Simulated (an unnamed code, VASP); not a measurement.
Two plane-wave programs on Na

```
Na
1.0
     3.76700    0.00000    0.00000
    -1.88350    3.26232    0.00000
     0.00000    0.00000    6.15400
Na
2
Direct
  0.20009 0.56913 0.25000
  0.66667 0.33333 0.75000
```

Alike in both runs: task single point; functional r2SCAN; k mesh 12 × 12 × 8; occupations gaussian, width 0.15 eV; no spin polarisation.

|  | VASP | unnamed code |
| --- | --- | --- |
| version | VASP 6.6.1 | unnamed code |
| potentials or method | VASP PAW PBE potentials, release 64 (Na_pv) | scalar-relativistic, plane waves, PAW |
| plane-wave cutoff (eV) | 520 | 500 |
| valence electrons in the cell | 14 | 18 |

The unnamed code gave:

* gap on the k mesh at the Fermi level (eV): none
* pressure (GPa): 0.0
* traceless stress, the component that is largest in VASP (GPa): -0.28
* rms of the force components (eV/Å): 0.040

Q: Which values does VASP return?

A: gap on the k mesh at the Fermi level (eV): none; pressure (GPa): 0.0; traceless stress, the component that is largest in VASP (GPa): -0.31; rms of the force components (eV/Å): 0.038.

VASP's potentials were made for PBE, not for r2SCAN. Atom by atom the forces differ by 0.005 eV/Å (rms over components). A gap of «none» marks a metal or a gap that the smearing closes. VASP's potentials hold 14 valence electrons a cell and the unnamed code's 18, so a difference there can come from the potentials and not from the codes.

Run times:

- unnamed code: 32 s of wall time on 1 thread of an Arm Neoverse V2, started by `dft run input.yaml --threads 1 --pin off --max-ram 2560MiB --backend cpu --events-out ev --progress --plain --runs-dir out`.

Each run was timed once on a host shared with other jobs, which can slow it. A time includes anything else that the run computed. The unnamed code was a development build. These times show the scale of the cost.
